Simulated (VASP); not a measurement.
# Al32H (a cell with a defect) in VASP: single point with PBEsol

Aim: the single point of Al32H (a cell with a defect) with PBEsol.

Everything below comes from runs of VASP 6.6.1. Logs are shortened: lines on timing, memory, paths and dates and some standing lists are left out, and cuts for length are marked.

## 1. The cell of the first run

The cell holds a defect, 33 atoms: a = 8.100 Å, b = 8.100 Å, c = 8.100 Å, α = 90.00°, β = 90.00°, γ = 90.00°.

## 2. Single point, PBEsol

Contents of INCAR:

```
SYSTEM = Al32H
ALGO = Normal
EDIFF = 1E-6
ENCUT = 400
GGA = PS
GGA_COMPAT = .FALSE.
ISIF = 2
ISMEAR = -1
LASPH = .TRUE.
LCHARG = .TRUE.
LELF = .TRUE.
LREAL = Auto
LVHAR = .TRUE.
LWAVE = .FALSE.
NBANDS = 70
NELM = 120
PREC = Accurate
SIGMA = 0.15
```

Contents of KPOINTS:

```
k-points
0
G
  3 3 3
  0 0 0
```

Contents of POSCAR:

```
Al32H
1.0
    8.1000000000      0.0000000000      0.0000000000
    0.0000000000      8.1000000000      0.0000000000
    0.0000000000      0.0000000000      8.1000000000
Al H
32 1
Direct
    0.4997812346      0.0002445679      0.0002160494
    0.7500439506      0.2499990123     -0.0013013580
    0.7500566667     -0.0013507407      0.2500277778
    0.0003179012      0.0002869136      0.0002437037
    0.2498830864      0.2499960494     -0.0058986420
    0.4997830864      0.4997592593      0.0002141975
    0.7500240741      0.7500008642     -0.0008858025
    0.2498925926     -0.0055481481      0.2501176543
    0.5058643210      0.2499960494      0.2501271605
    0.7500559259      0.5013481481      0.2500280247
    0.4997519753      0.0002885185      0.4996762963
    0.7500676543      0.2499992593      0.5013838272
    0.7500185185     -0.0008912346      0.7499796296
    0.0003167901      0.4997160494      0.0002434568
    0.2499702469      0.7500014815     -0.0012933333
   -0.0053361728      0.2499965432      0.2501103704
    0.2498920988      0.5055661728      0.2501182716
    0.5012980247      0.7500014815      0.2500320988
    0.0003250617      0.0002807407      0.4996707407
    0.2498998765      0.2499965432      0.5053191358
    0.4997519753      0.4997144444      0.4996772840
    0.7500138272      0.7500004938      0.5009008642
    0.2499745679     -0.0013524691      0.7499379012
    0.5013077778      0.2499990123      0.7499506173
    0.7500188889      0.5008907407      0.7499792593
   -0.0013720988      0.7500022222      0.2500238272
    0.0003256790      0.4997216049      0.4996702469
    0.2499786420      0.7500023457      0.5013745679
   -0.0013832099      0.2499992593      0.7499267901
    0.2499743210      0.5013498765      0.7499386420
    0.5008860494      0.7500007407      0.7499740741
   -0.0008997531      0.7500004938      0.7499843210
    0.2538749383      0.2501325926      0.2457523457
```

Potentials or basis: VASP PAW PBE potentials, release 64 (Al, H).

The run is started by

```bash
cat potpaw_PBE.64/Al/POTCAR potpaw_PBE.64/H/POTCAR > POTCAR
mpirun -np 1 vasp_std > vasp.out
```

OUTCAR:

```text
SYSTEM = Al32H
   EDIFF = 1E-6
   ENCUT = 400
   GGA = PS
   ISIF = 2
   ISMEAR = -1
   LASPH = .TRUE.
   LREAL = Auto
   NELM = 120
   PREC = Accurate

 ion  position               nearest neighbor table
   1  0.500  0.000  0.000-   5 2.86   9 2.86   8 2.86   2 2.86  24 2.86  15 2.86  18 2.86  23 2.86
                             3 2.86  13 2.87  31 2.87   7 2.87
   2  0.750  0.250  0.999-   9 2.84  16 2.84  29 2.85  24 2.85  13 2.86  25 2.86   4 2.86  14 2.86
                             1 2.86   6 2.86  10 2.88   3 2.88
   3  0.750  0.999  0.250-   9 2.84  16 2.84  26 2.85  18 2.85  22 2.86   7 2.86  19 2.86  11 2.86
                             4 2.86   1 2.86   2 2.88  12 2.88
   4  0.000  0.000  0.000-   5 2.86   8 2.86  16 2.86  15 2.86  23 2.86   2 2.86  29 2.86   3 2.86
                            26 2.86  32 2.87  13 2.87   7 2.87
   5  0.250  0.250  0.994-  33 2.04  29 2.84  23 2.84  30 2.84  24 2.84   4 2.86  14 2.86   1 2.86
                             6 2.86  16 2.93   8 2.93  17 2.93   9 2.93
   6  0.500  0.500  0.000-   5 2.86   9 2.86  17 2.86   2 2.86  24 2.86  15 2.86  18 2.86  30 2.86
                            10 2.86  25 2.87  31 2.87   7 2.87
   7  0.750  0.750  0.999-  32 2.85  13 2.85  25 2.85  31 2.85  26 2.86   3 2.86  10 2.86  18 2.86
                             6 2.87   1 2.87  14 2.87   4 2.87
   8  0.250  0.994  0.250-  33 2.07  28 2.84  26 2.84  18 2.84  15 2.84  19 2.86  11 2.86   4 2.86
                             1 2.86  20 2.93  16 2.93   9 2.93   5 2.93
   9  0.506  0.250  0.250-  33 2.04  12 2.84   3 2.84  10 2.84   2 2.84  11 2.86  21 2.86   1 2.86
[... 32 lines left out ...]
                             6 2.87  14 2.87  21 2.87  27 2.87
  26  0.999  0.750  0.250-  17 2.84   8 2.84   3 2.85  10 2.85  22 2.86   7 2.86  19 2.86  27 2.86
                             4 2.86  14 2.86  15 2.88  28 2.88
  27  0.000  0.500  0.500-  17 2.86  16 2.86  20 2.86  10 2.86  30 2.86  26 2.86  28 2.86  29 2.86
                            12 2.86  22 2.87  32 2.87  25 2.87
  28  0.250  0.750  0.501-  17 2.84   8 2.84  23 2.85  30 2.85  32 2.86  31 2.86  19 2.86  27 2.86
                            11 2.86  21 2.86  18 2.88  26 2.88
  29  0.999  0.250  0.750-   5 2.84  20 2.84  12 2.85   2 2.85  13 2.86  25 2.86  19 2.86  27 2.86
                             4 2.86  14 2.86  30 2.88  23 2.88
  30  0.250  0.501  0.750-   5 2.84  20 2.84  28 2.85  15 2.85  32 2.86  31 2.86  27 2.86  14 2.86
                            21 2.86   6 2.86  24 2.88  29 2.88
  31  0.501  0.750  0.750-  22 2.85  13 2.85  25 2.85   7 2.85  28 2.86  23 2.86  30 2.86  15 2.86
                             6 2.87   1 2.87  21 2.87  11 2.87
  32  0.999  0.750  0.750-  22 2.85  13 2.85  25 2.85   7 2.85  28 2.86  23 2.86  30 2.86  15 2.86
                            14 2.87   4 2.87  27 2.87  19 2.87
  33  0.254  0.250  0.246-   5 2.04   9 2.04  17 2.07   8 2.07  16 2.10  20 2.10

  LATTYP: Found a simple cubic cell.
 ALAT       =     8.1000000000

  Lattice vectors:

 A1 = (   8.1000000000,   0.0000000000,   0.0000000000)
 A2 = (   0.0000000000,   8.1000000000,   0.0000000000)
 A3 = (   0.0000000000,   0.0000000000,   8.1000000000)

Analysis of symmetry for initial positions (statically):
[... 192 lines left out ...]
   EFERMI_NEDOS =   21; number of points for ismear=-14 and -15
   IALGO  =     38    algorithm
   IMIX   =      4    mixing-type and parameters
     AMIX     =   0.40;   BMIX     =  1.00
     AMIX_MAG =   1.60;   BMIX_MAG =  1.00
  volume/ion in A,a.u.               =      16.10       108.68
  Fermi-wavevector in a.u.,A,eV,Ry     =   0.928639  1.754874 11.733269  0.862371
  Thomas-Fermi vector in A             =   2.054837
   LORBIT       =      0    0 simple, 1 ext, 2 COOP (PROOUT), +10 PAW based schemes
   GGA     = PS    functional components
   LHFCALC =     F    Hartree Fock is set to
   AEXX    =    0.0000 exact exchange contribution
   IVDW    =     0    specifies the selected vdW correction
   LEPSILON=     F    determine dielectric tensor
   LRPA    =     F    only Hartree local field effects (RPA)
 non-spin polarized calculation
  energy-cutoff  :      400.00
  volume of cell :      531.44
 maximum number of plane-waves:      9771
 NGX is ok and might be reduce to    54

 number of electron      97.0000005 magnetization

 Free energy of the ion-electron system (eV)
  ---------------------------------------------------
  ext. energy  EPLUGINS =         0.00000000
  ---------------------------------------------------
  free energy    TOTEN  =      -134.61537329 eV

  energy without entropy =     -133.90810068  energy(sigma->0) =     -134.26173699

 E-fermi :   7.8554     XC(G=0): -10.2568

 val. band max:        7.6691895432   @ k =   0.3333   0.3333   0.3333
 cond. band min:       7.9406030078   @ k =   0.0000   0.3333   0.0000
 fundamental gap:      0.2714134646
 Fermi energy:         7.8553522720

 k-point     1 :       0.0000    0.0000    0.0000
  band No.  band energies     occupation
      1      -3.3306      2.00000
      2      -1.7008      2.00000
      3      -0.9660      2.00000
      4      -0.9659      2.00000
      5      -0.9421      2.00000
      6      -0.9421      2.00000
[... 871 lines left out ...]
     59       9.7156      0.00001
     60       9.7156      0.00001
 [bands above 60 left out]

------------------------ aborting loop because EDIFF is reached ----------------------------------------

  FORCE on cell =-STRESS in cart. coord.  units (eV):
  Direction    XX          YY          ZZ          XY          YZ          ZX
  --------------------------------------------------------------------------------------
  -------------------------------------------------------------------------------------
  Total       -4.8044434     -4.8103156     -4.8029083      0.0000183     -0.0000985      0.0022908
  in kB      -14.4843365    -14.5020400    -14.4797084      0.0000553     -0.0002968      0.0069064
  external PRESSURE =     -14.4886950 kB  Pullay stress =       0.0000000 kB

 VOLUME and BASIS-vectors are now :
 -----------------------------------------------------------------------------
  energy-cutoff  :      400.00
  volume of cell :      531.44
      direct lattice vectors                 reciprocal lattice vectors
     8.100000000  0.000000000  0.000000000     0.123456790  0.000000000  0.000000000
     0.000000000  8.100000000  0.000000000     0.000000000  0.123456790  0.000000000
     0.000000000  0.000000000  8.100000000     0.000000000  0.000000000  0.123456790

 POSITION                                       TOTAL-FORCE (eV/Angst)
 -----------------------------------------------------------------------------------
      4.04823      0.00198      0.00175        -0.001126      0.000719      0.001124
      6.07536      2.02499      8.08946         0.000210      0.000011     -0.003165
      6.07546      8.08906      2.02523         0.000108     -0.003187     -0.000224
      0.00257      0.00232      0.00197         0.000450      0.000777      0.001009
      2.02405      2.02497      8.05222         0.001326      0.000051     -0.001575
      4.04824      4.04805      0.00173        -0.001135     -0.000726      0.001133
[... 25 lines left out ...]
      8.09271      6.07500      6.07487        -0.001888      0.000003      0.000276
      2.05639      2.02607      1.99059        -0.012662     -0.000428      0.013878
 -----------------------------------------------------------------------------------
    total drift:                               -0.000772     -0.000241      0.001147

  FREE ENERGIE OF THE ION-ELECTRON SYSTEM (eV)
  ---------------------------------------------------
  free  energy   TOTEN  =      -134.6153732933 eV

  energy  without entropy=     -133.9081006778  energy(sigma->0) =     -134.26173699
```

Run time: 12 min. Hardware: 1 thread of Oxide Virtual Turin-like, shared host; peak memory 0.46 GiB.

Results:

```yaml
Free_energy: -134.6154 eV
Pressure: -1.4 GPa
Largest_force: 0.019 eV/Å
Band_gap_on_the_k_mesh: zero (an odd number of electrons rules out a gap without spin polarisation)
```

Forces on the atoms (eV/Å):
```
Al  -0.001  0.001  0.001
Al   0.000  0.000 -0.003
Al   0.000 -0.003  0.000
Al   0.000  0.001  0.001
Al   0.001  0.000 -0.002
Al  -0.001 -0.001  0.001
Al   0.000  0.000 -0.002
Al   0.001  0.005 -0.002
Al   0.001  0.000 -0.001
Al   0.000  0.003  0.000
Al  -0.001  0.001  0.000
Al   0.000  0.000  0.003
Al   0.000 -0.002  0.000
Al   0.000 -0.001  0.001
Al   0.000  0.000 -0.003
Al   0.009  0.000 -0.001
Al   0.001 -0.005 -0.002
Al   0.003  0.000  0.000
Al   0.001  0.001  0.000
Al   0.001  0.000 -0.009
Al  -0.001 -0.001  0.000
Al   0.000  0.000  0.002
Al   0.000 -0.003  0.000
Al   0.003  0.000  0.000
Al   0.000  0.002  0.000
Al  -0.003  0.000  0.000
Al   0.001 -0.001  0.000
Al   0.000  0.000  0.003
Al  -0.003  0.000  0.000
Al   0.000  0.003  0.000
Al   0.002  0.000  0.000
Al  -0.002  0.000  0.000
H   -0.013  0.000  0.014
```

Caveat: the PAW data sets were made with another functional, which shifts forces and pressure a little.

The gap in the log of VASP goes by the Fermi energy; the results here count the filled bands.